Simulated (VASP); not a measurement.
Write the native input for VASP 6.6.1 that does the following.

```
Task                   : single point
Functional             : PBE
Dispersion             : D3(BJ)
Potentials or basis    : VASP PAW PBE potentials, release 64 (Ca_sv, F)
Cutoff                 : 600 eV
k mesh                 : 8 × 8 × 8
Occupations            : gaussian, width 0.05 eV
Spin                   : no spin polarisation
Dipole correction      : no
Further INCAR settings : ALGO = Normal; EDIFF = 1e-06; NBANDS = 19
```

The structure of CaF2 lies in POSCAR:

```
CaF2
1.0
    0.0000000000      2.7312487411      2.7312487411
    2.7312487411      0.0000000000      2.7312487411
    2.7312487411      2.7312487411      0.0000000000
Ca F
1 2
Direct
    0.0000000000      0.0000000000      0.0000000000
    0.2500000000      0.2500000000      0.2500000000
    0.7500000000      0.7500000000      0.7500000000
```

The input as run:

INCAR

```
SYSTEM = CaF2
ALGO = Normal
EDIFF = 1E-6
ENCUT = 600
GGA = PE
GGA_COMPAT = .False.
ISIF = 2
ISMEAR = 0
IVDW = 12
LASPH = .True.
LCHARG = .True.
LELF = .True.
LREAL = .False.
LVHAR = .True.
LWAVE = .False.
NBANDS = 19
NELM = 120
PREC = Accurate
SIGMA = 0.05
```

KPOINTS

```
k-points
0
Gamma
  8 8 8
  0 0 0
```

Potentials or basis: VASP PAW PBE potentials, release 64 (Ca_sv, F).

Command:

```bash
$ cat potpaw_PBE.64/Ca_sv/POTCAR potpaw_PBE.64/F/POTCAR > POTCAR
$ mpirun -np 1 vasp_std > vasp.out
```

Results of the run:

```yaml
Pressure: 0.5 GPa
Band_gap_on_the_k_mesh: 7.28 eV (least direct gap 7.53 eV)
Dispersion_energy_per_atom: -0.157 eV
```

Run time: 16 s on 1 thread of Intel(R) Xeon(R) Platinum 8488C (Sapphire Rapids) (shared host), peak memory 0.2 GiB.
